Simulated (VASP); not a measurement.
A run of VASP 6.6.1 is set up as follows.

The input POSCAR:

```
MoS2
1.0
    3.1837189500      0.0000000000      0.0000000000
   -1.5918594700      2.7571814900      0.0000000000
    0.0000000000      0.0000000000     34.4792384800
Mo S
4 8
Direct
    0.6666666700      0.3333333300      0.9064443700
    0.6666666700      0.3333333300      0.2790969700
    0.3333333300      0.6666666700      0.7209030300
    0.3333333300      0.6666666700      0.0935556300
    0.3333333300      0.6666666700      0.9514537000
    0.3333333300      0.6666666700      0.3240882500
    0.6666666700      0.3333333300      0.7659103400
    0.6666666700      0.3333333300      0.1385686900
    0.3333333300      0.6666666700      0.8614313100
    0.3333333300      0.6666666700      0.2340896600
    0.6666666700      0.3333333300      0.6759117500
    0.6666666700      0.3333333300      0.0485463000
```

File INCAR.step1:

```
ALGO     = Normal         # electronic algorithm
EDIFF    = 1E-5           # SCF threshold, eV
ENCUT    = 550            # plane-wave cutoff, eV
GGA      = PE             # functional
GGA_COMPAT= False        
ISMEAR   = 0              # smearing method
LASPH    = True           # aspherical terms in the spheres
LCHARG   = False          # write CHGCAR
LREAL    = False          # projectors in reciprocal space
LWAVE    = True           # write WAVECAR
NBANDS   = 64             # bands
NELM     = 120            # most SCF steps
PREC     = Accurate       # precision mode
SIGMA    = 0.1            # smearing width, eV
```

The input INCAR.step2:

```
ALGO     = Normal         # electronic algorithm
EDIFF    = 1E-6           # SCF threshold, eV
ENCUT    = 550            # plane-wave cutoff, eV
GGA_COMPAT= False        
ISIF     = 2              # what is computed and relaxed
ISMEAR   = 0              # smearing method
ISTART   = 1            
LASPH    = True           # aspherical terms in the spheres
LCHARG   = False          # write CHGCAR
LMIXTAU  = True         
LREAL    = False          # projectors in reciprocal space
LWAVE    = False          # write WAVECAR
METAGGA  = R2SCAN         # meta-GGA
NBANDS   = 64             # bands
NELM     = 120            # most SCF steps
PREC     = Accurate       # precision mode
SIGMA    = 0.1            # smearing width, eV
```

The input KPOINTS:

```
k-points
0
Gamma
  6 6 1
```

Potentials or basis: VASP PAW PBE potentials, release 64 (Mo_sv, S).

Run with:

```sh
$ cat potpaw_PBE.64/Mo_sv/POTCAR potpaw_PBE.64/S/POTCAR > POTCAR
$ cp INCAR.step1 INCAR
$ mpirun -np 1 vasp_std > vasp.out
$ cp INCAR.step2 INCAR
$ mpirun -np 1 vasp_std > vasp.out
```

Task: Predict the largest force.

Result: 0.027 eV/Å.

Task: Estimate the band gap on the k mesh.

Result: 1.20 eV (least direct gap 1.74 eV).

Forces in eV/Å, atoms in the order of the input:
```
Mo   0.000  0.000  0.001
Mo   0.000  0.000  0.007
Mo   0.000  0.000 -0.007
Mo   0.000  0.000 -0.001
S    0.000  0.000  0.021
S    0.000  0.000  0.027
S    0.000  0.000  0.016
S    0.000  0.000  0.010
S    0.000  0.000 -0.010
S    0.000  0.000 -0.016
S    0.000  0.000 -0.027
S    0.000  0.000 -0.021
```

Caveat: there is no dipole correction, which matters where the two faces differ; the PAW data sets were made with another functional, which shifts forces and pressure a little.

The r2SCAN single point behind this (12 atoms in its input) took 22 min on one MPI rank of AMD EPYC 9755. The host was shared, so the time is rough.
